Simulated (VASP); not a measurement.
Input of a VASP 6.6.1 run:

The input INCAR:

```
SYSTEM = BeAl3
ALGO = Normal
EDIFF = 1E-7
ENCUT = 520
GGA = PE
ISIF = 2
ISMEAR = 0
LASPH = .True.
LCHARG = .False.
LREAL = .False.
LWAVE = .False.
NBANDS = 21
NELM = 60
PREC = Accurate
SIGMA = 0.1
```

KPOINTS

```
k-points
0
Gamma
  6 2 4
  0 0 0
```

File POSCAR:

```
BeAl3
1.0
    2.8112323734      0.0000000000      0.0000000000
    0.0000000000      8.2167248470      0.0000000000
    0.0000000000      0.0000000000      5.1675846577
Be Al
2 6
Direct
    0.0000000000      0.5000000000      0.7043546731
    0.5000000000      0.5000000000      0.0414365176
    0.5000000000      0.3125748187      0.4446747828
    0.0000000000      0.2599564902      0.9737861347
    0.5000000000      0.0000000000      0.7748786936
    0.0000000000      0.0000000000      0.3144196525
    0.5000000000      0.6874251813      0.4446747828
    0.0000000000      0.7400435098      0.9737861347
```

Potentials or basis: VASP PAW PBE potentials, release 64 (Be, Al).

The run is started by

```bash
$ cat potpaw_PBE.64/Be/POTCAR potpaw_PBE.64/Al/POTCAR > POTCAR
$ mpirun -np 1 vasp_std > vasp.out
```

(1) What does it give for the largest force?

(2) Estimate the band gap on the k mesh.

(3) Predict the pressure.

## Answers

(1) 0.281 eV/Å.

(2) zero (bands 11 and 12 overlap by 4.25 eV).

(3) 0.4 GPa.

Caveat: the k points lie up to 0.38 Å⁻¹ apart, too coarse for converged energies and pressures of a metal.

Run time: the PBE single point behind this (8 atoms in its input) needed 41 s (wall time) on one MPI rank of virtual AMD Turin. The host was shared, so the time is rough.
